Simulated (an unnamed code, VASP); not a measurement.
**Two plane-wave programs on InAs**

File INCAR:

```
PREC = Accurate
ENCUT = 400
EDIFF = 1E-6
ISMEAR = 0
SIGMA = 0.01
LREAL = False
LASPH = True
NELM = 120
ALGO = Normal
ISIF = 2
LWAVE = False
LCHARG = True
LDIPOL = True
IDIPOL = 3
DIPOL = 0.5 0.5 0.500
GGA = PE
IVDW = 12
LELF = True
LVHAR = True
LVACPOTAV = True
NBANDS = 16
GGA_COMPAT = False
NELMDL = -8
```

The input KPOINTS:

```
regular mesh
0
Gamma
  9 9 1
```

Contents of POSCAR:

```
InAs
1.0
    4.3420000000      0.0000000000      0.0000000000
   -2.1710000000      3.7602823032      0.0000000000
    0.0000000000      0.0000000000     28.0000000000
In As
1 1
Direct
    0.3333333333      0.6666666667      0.5000000000
    0.6666666667      0.3333333333      0.5000000000
```

Input for the unnamed code:

```yaml
crystal:
  lattice:
    - [4.342, 0.0, 0.0]
    - [-2.171, 3.7602823032, 0.0]
    - [0.0, 0.0, 28.0]
  atoms:
    - { symbol: In, position: [0.3333333333, 0.6666666667, 0.5] }
    - { symbol: As, position: [0.6666666667, 0.3333333333, 0.5] }
  periodic: [true, true, false]
basis:
  ecutwfc: 420
kpoints:
  mp_grid: { grid: [9, 9, 1] }
hamiltonian:
  xc: pbe
  pseudopotentials: { kind: paw, paw: { folder: soft_1 } }
  dispersion: d3bj
scf:
  occupations: { method: gaussian, width: 0.01 }
output:
  forces: true
  stress: true
  eigenvalues: true
```

Alike in both runs: task single point; functional PBE; dispersion D3(BJ); k mesh 9 × 9 × 1; occupations gaussian, width 0.01 eV; no spin polarisation.

|  | VASP | unnamed code |
| --- | --- | --- |
| version | VASP 6.6.1 | unnamed code |
| potentials or method | VASP PAW PBE potentials, release 64 (In_d, As), cutoff 400 eV | scalar-relativistic, plane waves, PAW |
| valence electrons in the cell | 18 | 28 |

The unnamed code gave:

```
gap on the k mesh at the Fermi level (eV)  : none
work function, face that differs most (eV) : 4.99
```

Q: What did VASP give for the same quantities?

A: gap on the k mesh at the Fermi level (eV): none; work function, face that differs most (eV): 4.98.

A gap of «none» marks a metal or a gap that the smearing closes. VASP's potentials hold 18 valence electrons a cell and the unnamed code's 28, so a difference there can come from the potentials and not from the codes.

Time and hardware:

|  | unnamed code | VASP |
| --- | --- | --- |
| wall time | 9.1 s | not given |
| run on | 1 thread | 1 core |
| processor | Intel Xeon Platinum 8488C (Sapphire Rapids) | Intel Xeon 6975P-C (Granite Rapids) |
| launch command | `dft run input.yaml --threads 1 --pin off --max-ram 3072MiB --backend cpu --events-out ev --progress --plain --runs-dir out` | `mpirun -np 1 vasp_std > vasp.out` |

Each run was timed once on a shared host, so it is rough. A run may also have computed things that aren't shown. The unnamed code was a development build. These times show the scale of the cost.
